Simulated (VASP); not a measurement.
Here is a VASP 6.6.1 calculation.

Contents of INCAR:

```
ALGO = Normal
EDIFF = 1E-6
ENCUT = 700
GGA = PE
GGA_COMPAT = F
ISIF = 2
ISMEAR = 0
ISPIN = 2
LASPH = T
LCHARG = F
LMAXMIX = 4
LORBIT = 11
LREAL = F
LWAVE = F
MAGMOM = 2 0
NBANDS = 22
NELM = 200
PREC = Accurate
SIGMA = 0.1
```

Contents of KPOINTS:

```
k-points
0
Gamma
  11 11 11
```

The input POSCAR:

```
CoO
1.0
    1.5054695445      0.8691832468      2.4399269062
   -1.5054695445      0.8691832468      2.4399269062
    0.0000000000     -1.7383664936      2.4399269062
Co O
1 1
Direct
    0.0000000000      0.0000000000      0.0000000000
    0.5000000000      0.5000000000      0.5000000000
```

Potentials or basis: VASP PAW PBE potentials, release 64 (Co_sv, O).

Command:

```bash
$ cat potpaw_PBE.64/Co_sv/POTCAR potpaw_PBE.64/O/POTCAR > POTCAR
$ mpirun -np 1 vasp_std > vasp.out
```

(1) What does it give for the net moment?

(2) What does it give for the site moments?

Answers

(1) 2.91 μB per cell.

(2) Co +2.51; O +0.29 μB.

Caveat: a cell with one magnetic atom can't hold antiferromagnetic order, which such compounds often take.

Timing: the PBE single point behind this (2 atoms in its input) took 2.2 min of wall time on one MPI rank of Intel Xeon 6975P-C (Granite Rapids). The host was shared with other jobs.
